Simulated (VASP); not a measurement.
# CdPt (P4/mmm) in VASP: further runs

Runs on CdPt. Level: LDA. Tasks: single point.

All numbers are computed with VASP 6.6.1; they aren't measurements. Logs are shortened: lines on timing, memory, paths and dates and some standing lists are left out, and cuts for length are marked.

## (1) The cell of the first run

It takes space group P4/mmm (No. 123, tetragonal). The conventional cell has a = 2.985 Å, b = 2.985 Å, c = 3.846 Å, α = 90.00°, β = 90.00°, γ = 90.00°. Within 3.9 Å of Cd (site symmetry 4/mmm) lie 8 Pt at 2.86 Å and 6 Cd at 2.99 to 3.85 Å. Within 3.9 Å of Pt (site symmetry 4/mmm) lie 8 Cd at 2.86 Å and 6 Pt at 2.99 to 3.85 Å.

## (2) Single point, LDA

Contents of INCAR:

```
PREC     = Accurate       # precision mode
ENCUT    = 500            # plane-wave cutoff, eV
EDIFF    = 1E-6           # SCF threshold, eV
ISMEAR   = -1             # smearing method
SIGMA    = 0.0816         # smearing width, eV
LREAL    = F              # projectors in reciprocal space
LASPH    = T              # aspherical terms in the spheres
NELM     = 120            # most SCF steps
ALGO     = Normal         # electronic algorithm
ISIF     = 2              # what is computed and relaxed
LWAVE    = F              # write WAVECAR
LCHARG   = F              # write CHGCAR
NBANDS   = 30             # bands
GGA_COMPAT= F
```

Contents of KPOINTS:

```
Automatic mesh
0
Gamma
  7 7 7
```

Contents of POSCAR:

```
CdPt
1.0
    0.0000000000      2.9854558338      3.8460527700
    2.9854558338      0.0000000000      3.8460527700
    2.9854558338      2.9854558338      0.0000000000
Cd Pt
2 2
Direct
    0.0000000000      0.0000000000      0.0000000000
    0.5000000000      0.5000000000      0.5000000000
    0.2500000000      0.2500000000      0.2500000000
    0.7500000000      0.7500000000      0.7500000000
```

Potentials or basis: VASP PAW LDA potentials, release 64 (Cd, Pt).

On the command line:

```console
> cat potpaw_LDA.64/Cd/POTCAR potpaw_LDA.64/Pt/POTCAR > POTCAR
> mpirun -np 1 vasp_std > vasp.out
```

OUTCAR:

```text
PREC = Accurate
   ENCUT = 500
   EDIFF = 1E-6
   ISMEAR = -1
   LREAL = F
   LASPH = T
   NELM = 120
   ISIF = 2

 ion  position               nearest neighbor table
   1  0.000  0.000  0.000-   4 2.86   4 2.86   4 2.86   3 2.86   4 2.86   3 2.86   3 2.86   3 2.86
                             2 2.99   2 2.99   2 2.99   2 2.99
   2  0.500  0.500  0.500-   3 2.86   3 2.86   3 2.86   3 2.86   4 2.86   4 2.86   4 2.86   4 2.86
                             1 2.99   1 2.99   1 2.99   1 2.99
   3  0.250  0.250  0.250-   1 2.86   1 2.86   1 2.86   1 2.86   2 2.86   2 2.86   2 2.86   2 2.86
                             4 2.99   4 2.99   4 2.99   4 2.99
   4  0.750  0.750  0.750-   2 2.86   2 2.86   2 2.86   1 2.86   2 2.86   1 2.86   1 2.86   1 2.86
                             3 2.99   3 2.99   3 2.99   3 2.99

  LATTYP: Found a body centered tetragonal cell.
 ALAT       =     4.2220721300
 C/A-ratio  =     1.8218792344

  Lattice vectors:

 A1 = (  -2.9854558338,   0.0000000000,   3.8460527700)
 A2 = (   2.9854558338,   0.0000000000,   3.8460527700)
 A3 = (   0.0000000000,   2.9854558338,  -3.8460527700)

Analysis of symmetry for initial positions (statically):
=====================================================================
 Subroutine PRICEL returns following result:

  LATTYP: Found a simple tetragonal cell.
 ALAT       =     2.9854558338
 C/A-ratio  =     1.2882631612

  Lattice vectors:

 A1 = (   2.9854558338,   0.0000000000,   0.0000000000)
 A2 = (   0.0000000000,   2.9854558338,   0.0000000000)
 A3 = (   0.0000000000,   0.0000000000,   3.8460527700)

   2 primitive cells build up your supercell.

 Routine SETGRP: Setting up the symmetry group for a
 body centered tetragonal supercell.

 Subroutine GETGRP returns: Found 16 space group operations
 (whereof 16 operations were pure point group operations)
 out of a pool of 16 trial point group operations.

The static configuration has the point symmetry D_4h.

Analysis of symmetry for dynamics (positions and initial velocities):
=====================================================================
 Subroutine PRICEL returns following result:

  LATTYP: Found a simple tetragonal cell.
 ALAT       =     2.9854558338
 C/A-ratio  =     1.2882631612

  Lattice vectors:

 A1 = (   2.9854558338,   0.0000000000,   0.0000000000)
 A2 = (   0.0000000000,   2.9854558338,   0.0000000000)
 A3 = (   0.0000000000,   0.0000000000,   3.8460527700)

   2 primitive cells build up your supercell.

 Routine SETGRP: Setting up the symmetry group for a
 body centered tetragonal supercell.

[... 104 lines left out ...]
   EDIFF  = 0.1E-05   stopping-criterion for ELM
   LREAL  =      F    real-space projection
   EDIFFG = 0.1E-04   stopping-criterion for IOM
   NSW    =      0    number of steps for IOM
   IBRION =     -1    ionic relax: 0-MD 1-quasi-New 2-CG
   NFREE  =      0    steps in history (QN), initial steepest desc. (CG)
   ISIF   =      2    stress and relaxation
   ISYM   =      2    0-nonsym 1-usesym 2-fastsym
   POTIM  = 0.5000    time-step for ionic-motion
   TEBEG  =    0.0;   TEEND  =   0.0 temperature during run
   PSTRESS=    0.0 pullay stress
   NELECT =      44.0000    total number of electrons
   NUPDOWN=      -1.0000    fix difference up-down
   EMIN   =  10.00;   EMAX   =-10.00  energy-range for DOS
   EFERMI =   0.00;   METHOD = LEGACY
   ISMEAR =    -1;   SIGMA  =   0.08  broadening in eV -4-tet -1-fermi 0-gaus
   EFERMI_NEDOS =   21; number of points for ismear=-14 and -15
   IALGO  =     38    algorithm
   IMIX   =      4    mixing-type and parameters
     AMIX     =   0.40;   BMIX     =  1.00
     AMIX_MAG =   1.60;   BMIX_MAG =  1.00
  volume/ion in A,a.u.               =      17.14       115.67
  Fermi-wavevector in a.u.,A,eV,Ry     =   1.412115  2.668511 27.130971  1.994070
  Thomas-Fermi vector in A             =   2.533897
   LORBIT       =      0    0 simple, 1 ext, 2 COOP (PROOUT), +10 PAW based schemes
   GGA     = CA    functional components
   LHFCALC =     F    Hartree Fock is set to
   AEXX    =    0.0000 exact exchange contribution
   IVDW    =     0    specifies the selected vdW correction
   LEPSILON=     F    determine dielectric tensor
   LRPA    =     F    only Hartree local field effects (RPA)
 non-spin polarized calculation
  energy-cutoff  :      500.00
  volume of cell :       68.56
 maximum number of plane-waves:      1758
   NGX = 17   NGY = 17   NGZ = 15

 number of electron      43.9999996 magnetization

 Free energy of the ion-electron system (eV)
  ---------------------------------------------------
  ext. energy  EPLUGINS =         0.00000000
  ---------------------------------------------------
  free energy    TOTEN  =       -19.29492489 eV

  energy without entropy =      -19.27207638  energy(sigma->0) =      -19.28350063

 E-fermi :   6.2379     XC(G=0): -12.7834

 val. band max:        6.1308329133   @ k =  -0.2857  -0.0000   0.2857
 cond. band min:       6.3209605530   @ k =   0.4286   0.4286   0.0000
 fundamental gap:      0.1901276396
 Fermi energy:         6.2379023538

 k-point     1 :       0.0000    0.0000    0.0000
  band No.  band energies     occupation
      1      -3.1664      2.00000
      2      -3.0626      2.00000
      3      -2.8340      2.00000
      4      -2.7981      2.00000
      5      -2.4580      2.00000
      6      -2.4580      2.00000
[... 781 lines left out ...]
     29      16.2886      0.00000
     30      16.3772      0.00000

 [... further k-points ...]

------------------------ aborting loop because EDIFF is reached ----------------------------------------

  FORCE on cell =-STRESS in cart. coord.  units (eV):
  Direction    XX          YY          ZZ          XY          YZ          ZX
  --------------------------------------------------------------------------------------
  -------------------------------------------------------------------------------------
  Total       -3.4790878     -3.4790878     -3.0524367      0.0000000      0.0000000      0.0000000
  in kB      -81.3035358    -81.3035358    -71.3330373      0.0000000      0.0000000      0.0000000
  external PRESSURE =     -77.9800363 kB  Pullay stress =       0.0000000 kB

 VOLUME and BASIS-vectors are now :
 -----------------------------------------------------------------------------
  energy-cutoff  :      500.00
  volume of cell :       68.56
      direct lattice vectors                 reciprocal lattice vectors
     0.000000000  2.985455834  3.846052770    -0.167478612  0.167478612  0.130003416
     2.985455834  0.000000000  3.846052770     0.167478612 -0.167478612  0.130003416
     2.985455834  2.985455834  0.000000000     0.167478612  0.167478612 -0.130003416

 POSITION                                       TOTAL-FORCE (eV/Angst)
 -----------------------------------------------------------------------------------
      0.00000      0.00000      0.00000         0.000000     -0.000000     -0.000000
      2.98546      2.98546      3.84605         0.000000     -0.000000     -0.000000
      1.49273      1.49273      1.92303        -0.000000     -0.000000      0.000000
      4.47818      4.47818      5.76908        -0.000000      0.000000     -0.000000
 -----------------------------------------------------------------------------------
    total drift:                                0.000000      0.000000      0.000000

  FREE ENERGIE OF THE ION-ELECTRON SYSTEM (eV)
  ---------------------------------------------------
  free  energy   TOTEN  =       -19.2949248875 eV

  energy  without entropy=      -19.2720763776  energy(sigma->0) =      -19.28350063
```

Run time: 67 s. Hardware: 1 thread of Intel Xeon 8481C, shared host; peak memory 0.21 GiB.

Results:

* Free energy: -19.2949 eV
* Pressure: -7.8 GPa
* Band gap on the k mesh: zero (bands 22 and 23 overlap by 4.12 eV)

Stress tensor (GPa, compression positive):
```
-8.13  0.00  0.00
 0.00 -8.13  0.00
 0.00  0.00 -7.13
```

Caveat: the cell stands under tension; spin-orbit coupling is left out, which moves the levels of the heavy elements.

## (3) Single point, LDA

Contents of INCAR:

```
PREC = Accurate ; ENCUT = 500
EDIFF = 1E-6 ; ISMEAR = -1
SIGMA = 0.0816 ; LREAL = F
LASPH = T ; NELM = 120
ALGO = Normal ; ISIF = 2
LWAVE = F ; LCHARG = T
GGA = CA ; LELF = T
LVHAR = T ; NBANDS = 30
GGA_COMPAT = F
```

KPOINTS is that of step 2.

POSCAR is that of step 2.

Potentials or basis: VASP PAW LDA potentials, release 64 (Cd, Pt).

On the command line:

```console
> cat potpaw_LDA.64/Cd/POTCAR potpaw_LDA.64/Pt/POTCAR > POTCAR
> mpirun -np 1 vasp_std > vasp.out
```

Wall time 66 s (1 thread of Intel Xeon 8481C, shared host); peak memory 0.21 GiB.

It converged, with:

- Free energy: -19.2949 eV
- Pressure: -7.8 GPa
- Band gap on the k mesh: zero (bands 22 and 23 overlap by 4.12 eV)

Stress tensor (GPa, compression positive):
```
-8.13  0.00  0.00
 0.00 -8.13  0.00
 0.00  0.00 -7.13
```

Levels at points of the mesh, in eV from the Fermi level:
```csv
k point,band 18,band 19,band 20,band 21,band 22,band 23,band 24,band 25,band 26,band 27
"(0.00, 0.00, 0.00)",-1.30,-1.30,-0.80,0.09,1.83,3.75,5.25,5.25,5.33,6.11
```

Caveat: the cell stands under tension; spin-orbit coupling is left out, which moves the levels of the heavy elements.

The gap in the log of VASP goes by the Fermi energy; the results here count the filled bands.